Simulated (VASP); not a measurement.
# Ti3C (P-3m1) in VASP: single point with PBE

Aim: the single point of Ti3C with PBE.

Everything below comes from runs of VASP 6.6.1. Logs are shortened: lines on timing, memory, paths and dates and some standing lists are left out, and cuts for length are marked.

## Step 1: The cell of the first run

Symmetry: P-3m1, No. 164, trigonal system. Conventional cell: a = 3.045 Å, b = 3.045 Å, c = 7.176 Å, α = 90.00°, β = 90.00°, γ = 120.00°. Ti (site symmetry 3m) has 3 C at 2.11 Å within 2.8 Å. Within 3.9 Å of Ti (site symmetry -3m) lie 12 Ti at 2.99 to 3.05 Å and 2 C at 3.59 Å. C (site symmetry -3m) has 6 Ti at 2.11 Å within 2.8 Å.

## Step 2: Single point, PBE

The input, INCAR:

```
  ALGO = Normal
  EDIFF = 1E-6
  ENCUT = 600
  GGA = PE
  GGA_COMPAT = False
  ISIF = 2
  ISMEAR = 0
  LASPH = True
  LCHARG = False
  LREAL = False
  LWAVE = False
  NBANDS = 28
  NELM = 120
  PREC = Accurate
  SIGMA = 0.1
```

The input, KPOINTS:

```
k-points
0
Gamma
  6 6 4
```

The input, POSCAR:

```
Ti3C
1.0
    3.0452596051      0.0000000000      0.0000000000
   -1.5226298026      2.6372721792      0.0000000000
    0.0000000000      0.0000000000      7.1760600005
Ti C
3 1
Direct
    0.3333333333      0.6666666667      0.1627453902
    0.6666666667      0.3333333333      0.8372546098
    0.0000000000      0.0000000000      0.5000000000
    0.0000000000      0.0000000000      0.0000000000
```

Potentials or basis: VASP PAW PBE potentials, release 64 (Ti_sv, C).

Launch:

```console
> cat potpaw_PBE.64/Ti_sv/POTCAR potpaw_PBE.64/C/POTCAR > POTCAR
> mpirun -np 1 vasp_std > vasp.out
```

OUTCAR:

```text
EDIFF = 1E-6
   ENCUT = 600
   GGA = PE
   ISIF = 2
   ISMEAR = 0
   LASPH = True
   LREAL = False
   NELM = 120
   PREC = Accurate

 ion  position               nearest neighbor table
   1  0.333  0.667  0.163-   4 2.11   4 2.11   4 2.11
   2  0.667  0.333  0.837-   4 2.11   4 2.11   4 2.11
   3  0.000  0.000  0.500-
   4  0.000  0.000  0.000-   1 2.11   2 2.11   2 2.11   1 2.11   2 2.11   1 2.11

  LATTYP: Found a hexagonal cell.
 ALAT       =     3.0452596051
 C/A-ratio  =     2.3564690473

  Lattice vectors:

 A1 = (   3.0452596051,   0.0000000000,   0.0000000000)
 A2 = (  -1.5226298026,   2.6372721792,   0.0000000000)
 A3 = (   0.0000000000,   0.0000000000,   7.1760600005)

Analysis of symmetry for initial positions (statically):
=====================================================================
 Subroutine PRICEL returns:
 Original cell was already a primitive cell.

 Routine SETGRP: Setting up the symmetry group for a
 hexagonal supercell.

 Subroutine GETGRP returns: Found 12 space group operations
 (whereof 12 operations were pure point group operations)
 out of a pool of 24 trial point group operations.

The static configuration has the point symmetry D_3d.

Analysis of symmetry for dynamics (positions and initial velocities):
=====================================================================
 Subroutine PRICEL returns:
 Original cell was already a primitive cell.

 Routine SETGRP: Setting up the symmetry group for a
 hexagonal supercell.

 Subroutine GETGRP returns: Found 12 space group operations
 (whereof 12 operations were pure point group operations)
 out of a pool of 24 trial point group operations.

The dynamic configuration has the point symmetry D_3d.

 Subroutine INISYM returns: Found 12 space group operations
 (whereof 12 operations are pure point group operations),
 and found     1 'primitive' translations

----------------------------------------------------------------------------------------

                                     Primitive cell

  volume of cell :      57.6322

  direct lattice vectors                    reciprocal lattice vectors
     3.045259605  0.000000000  0.000000000     0.328379229  0.189589836  0.000000000
    -1.522629803  2.637272179  0.000000000     0.000000000  0.379179672  0.000000000
     0.000000000  0.000000000  7.176060000     0.000000000  0.000000000  0.139352235

  length of vectors
     3.045259605  3.045259605  7.176060000     0.379179672  0.379179672  0.139352235

  position of ions in fractional coordinates (direct lattice)
     0.333333333  0.666666667  0.162745390
     0.666666667  0.333333333  0.837254610
     0.000000000  0.000000000  0.500000000
     0.000000000  0.000000000  0.000000000

  ion indices of the primitive-cell ions
   primitive index   ion index
                 1           1
                 2           2
                 3           3
                 4           4

----------------------------------------------------------------------------------------

 KPOINTS: k-points

Automatic generation of k-mesh.
 Grid dimensions read from file:
 generate k-points for:    6    6    4

 Generating k-lattice:

  Cartesian coordinates                     Fractional coordinates (reciprocal lattice)
     0.054729871  0.031598306  0.000000000     0.166666667 -0.000000000  0.000000000
     0.000000000  0.063196612  0.000000000     0.000000000  0.166666667  0.000000000
     0.000000000  0.000000000  0.034838059     0.000000000  0.000000000  0.250000000

  Length of vectors
     0.063196612  0.063196612  0.034838059

  Shift w.r.t. Gamma in fractional coordinates (k-lattice)
     0.000000000  0.000000000  0.000000000

 Subroutine IBZKPT returns following result:
 ===========================================

 Found     24 irreducible k-points:

 Following reciprocal coordinates:
            Coordinates               Weight
  0.000000  0.000000  0.000000      1.000000
  0.166667  0.000000  0.000000      6.000000
  0.333333  0.000000  0.000000      6.000000
  0.500000  0.000000  0.000000      3.000000
  0.166667  0.166667  0.000000      6.000000
  0.333333  0.166667  0.000000     12.000000
[... 16 lines left out ...]
  0.333333  0.166667  0.500000     12.000000
  0.333333  0.333333  0.500000      2.000000
   k-points           NKPTS =     24   k-points in BZ     NKDIM =     24   number of bands    NBANDS=     28
   number of dos      NEDOS =    301   number of ions     NIONS =      4
   total plane-waves  NPLWV =  34560
   dimension x,y,z NGX =    24 NGY =   24 NGZ =   60
   dimension x,y,z NGXF=    48 NGYF=   48 NGZF=  120
   ions per type =               3   1
   NGX,Y,Z   is equivalent  to a cutoff of  13.10, 13.10, 13.90 a.u.
   NGXF,Y,Z  is equivalent  to a cutoff of  26.20, 26.20, 27.80 a.u.
 SYSTEM =  unknown system
   PREC   = accura    normal or accurate (medium, high low for compatibility)
   ISTART =      0    job   : 0-new  1-cont  2-samecut
   ICHARG =      2    charge: 1-file 2-atom 10-const
   ISPIN  =      1    spin polarized calculation?
   LNONCOLLINEAR =      F non collinear calculations
   LSORBIT =      F    spin-orbit coupling
   LASPH  =      T    aspherical Exc in radial PAW
   ENCUT  =  600.0 eV  44.10 Ry    6.64 a.u.   6.08  6.08 14.33*2*pi/ulx,y,z
   NELM   =    120;   NELMIN=  2; NELMDL= -5     # of ELM steps
   EDIFF  = 0.1E-05   stopping-criterion for ELM
   LREAL  =      F    real-space projection
   EDIFFG = 0.1E-04   stopping-criterion for IOM
   NSW    =      0    number of steps for IOM
   IBRION =     -1    ionic relax: 0-MD 1-quasi-New 2-CG
   NFREE  =      0    steps in history (QN), initial steepest desc. (CG)
   ISIF   =      2    stress and relaxation
   ISYM   =      2    0-nonsym 1-usesym 2-fastsym
   POTIM  = 0.5000    time-step for ionic-motion
   TEBEG  =    0.0;   TEEND  =   0.0 temperature during run
   PSTRESS=    0.0 pullay stress
   NELECT =      40.0000    total number of electrons
   NUPDOWN=      -1.0000    fix difference up-down
   EMIN   =  10.00;   EMAX   =-10.00  energy-range for DOS
   EFERMI =   0.00;   METHOD = LEGACY
   ISMEAR =     0;   SIGMA  =   0.10  broadening in eV -4-tet -1-fermi 0-gaus
   EFERMI_NEDOS =   21; number of points for ismear=-14 and -15
   IALGO  =     38    algorithm
   IMIX   =      4    mixing-type and parameters
     AMIX     =   0.40;   BMIX     =  1.00
     AMIX_MAG =   1.60;   BMIX_MAG =  1.00
  volume/ion in A,a.u.               =      14.41        97.23
  Fermi-wavevector in a.u.,A,eV,Ry     =   1.449460  2.739083 28.584966  2.100936
  Thomas-Fermi vector in A             =   2.567185
   LORBIT       =      0    0 simple, 1 ext, 2 COOP (PROOUT), +10 PAW based schemes
   GGA     = PE    functional components
   LHFCALC =     F    Hartree Fock is set to
   AEXX    =    0.0000 exact exchange contribution
   IVDW    =     0    specifies the selected vdW correction
   LEPSILON=     F    determine dielectric tensor
   LRPA    =     F    only Hartree local field effects (RPA)
 non-spin polarized calculation
 Gauss-broadening in eV      SIGMA  =   0.10
  energy-cutoff  :      600.00
  volume of cell :       57.63
 maximum number of plane-waves:      1944
   NGX = 13   NGY = 13   NGZ = 29

 number of electron      39.9999994 magnetization

 Free energy of the ion-electron system (eV)
  ---------------------------------------------------
  ext. energy  EPLUGINS =         0.00000000
  ---------------------------------------------------
  free energy    TOTEN  =       -34.48932406 eV

  energy without entropy =      -34.47404108  energy(sigma->0) =      -34.48168257

 E-fermi :   8.2235     XC(G=0): -11.6762

 val. band max:        8.1890058089   @ k =   0.0000   0.1667   0.2500
 cond. band min:       8.2356146389   @ k =   0.1667   0.0000   0.0000
 fundamental gap:      0.0466088300
 Fermi energy:         8.2234889194

 k-point     1 :       0.0000    0.0000    0.0000
  band No.  band energies     occupation
      1     -48.7478      2.00000
      2     -48.4809      2.00000
      3     -48.4203      2.00000
      4     -25.0890      2.00000
      5     -24.9341      2.00000
      6     -24.7676      2.00000
[... 20 lines left out ...]
     27      10.6372      0.00000
     28      10.6373      0.00000

 k-point     2 :       0.1667    0.0000    0.0000
  band No.  band energies     occupation
      1     -48.7358      2.00000
      2     -48.4654      2.00000
      3     -48.4116      2.00000
      4     -25.0751      2.00000
      5     -24.9398      2.00000
      6     -24.8184      2.00000
[... 20 lines left out ...]
     27      10.3340      0.00000
     28      10.5990      0.00000

 k-point     3 :       0.3333    0.0000    0.0000
  band No.  band energies     occupation
      1     -48.7119      2.00000
      2     -48.4322      2.00000
      3     -48.3962      2.00000
      4     -25.0630      2.00000
      5     -25.0374      2.00000
      6     -24.8906      2.00000
[... 20 lines left out ...]
     27      10.8490      0.00000
     28      11.0248      0.00000

 k-point     4 :       0.5000    0.0000    0.0000
  band No.  band energies     occupation
      1     -48.6999      2.00000
      2     -48.4127      2.00000
      3     -48.3912      2.00000
      4     -25.1106      2.00000
      5     -25.0634      2.00000
      6     -24.9768      2.00000
[... 578 lines left out ...]
     27      10.9355      0.00000
     28      10.9562      0.00000

 k-point    23 :       0.3333    0.1667    0.5000
  band No.  band energies     occupation
      1     -48.6999      2.00000
      2     -48.4127      2.00000
      3     -48.3912      2.00000
      4     -25.0743      2.00000
      5     -25.0413      2.00000
      6     -24.9330      2.00000
[... 20 lines left out ...]
     27      11.3237      0.00000
     28      11.5837      0.00000

 k-point    24 :       0.3333    0.3333    0.5000
  band No.  band energies     occupation
      1     -48.6940      2.00000
      2     -48.3958      2.00000
      3     -48.3958      2.00000
      4     -25.0408      2.00000
      5     -25.0191      2.00000
      6     -25.0191      2.00000
[... 20 lines left out ...]
     27      11.2150      0.00000
     28      12.0940      0.00000

------------------------ aborting loop because EDIFF is reached ----------------------------------------

  FORCE on cell =-STRESS in cart. coord.  units (eV):
  Direction    XX          YY          ZZ          XY          YZ          ZX
  --------------------------------------------------------------------------------------
  -------------------------------------------------------------------------------------
  Total       -0.2252297     -0.2252297      0.1484273      0.0000000      0.0000000      0.0000000
  in kB       -6.2613935     -6.2613935      4.1262846      0.0000000      0.0000000      0.0000000
  external PRESSURE =      -2.7988341 kB  Pullay stress =       0.0000000 kB

 VOLUME and BASIS-vectors are now :
 -----------------------------------------------------------------------------
  energy-cutoff  :      600.00
  volume of cell :       57.63
      direct lattice vectors                 reciprocal lattice vectors
     3.045259605  0.000000000  0.000000000     0.328379229  0.189589836  0.000000000
    -1.522629803  2.637272179  0.000000000     0.000000000  0.379179672  0.000000000
     0.000000000  0.000000000  7.176060000     0.000000000  0.000000000  0.139352235

 POSITION                                       TOTAL-FORCE (eV/Angst)
 -----------------------------------------------------------------------------------
     -0.00000      1.75818      1.16787         0.000000     -0.000000      0.003567
      1.52263      0.87909      6.00819        -0.000000      0.000000     -0.003567
      0.00000      0.00000      3.58803        -0.000000      0.000000     -0.000000
      0.00000      0.00000      0.00000        -0.000000      0.000000     -0.000000
 -----------------------------------------------------------------------------------
    total drift:                                0.000000     -0.000000      0.000000

  FREE ENERGIE OF THE ION-ELECTRON SYSTEM (eV)
  ---------------------------------------------------
  free  energy   TOTEN  =       -34.4893240611 eV

  energy  without entropy=      -34.4740410834  energy(sigma->0) =      -34.48168257
```

It took 43 s on 1 thread of Intel Xeon 8481C, shared host; peak memory 0.2 GiB.

Results:

* Free energy: -34.4893 eV
* Pressure: -0.3 GPa
* Largest force: 0.004 eV/Å
* Band gap on the k mesh: zero (bands 20 and 21 overlap by 1.04 eV)

Forces on the atoms (eV/Å):
```
Ti   0.000  0.000  0.004
Ti   0.000  0.000 -0.004
Ti   0.000  0.000  0.000
C    0.000  0.000  0.000
```

Stress tensor (GPa, compression positive):
```
-0.63  0.00  0.00
 0.00 -0.63  0.00
 0.00  0.00  0.41
```

Caveat: the k points lie up to 0.40 Å⁻¹ apart, too coarse for converged energies and pressures of a metal.

The gap in the log of VASP goes by the Fermi energy; the results here count the filled bands.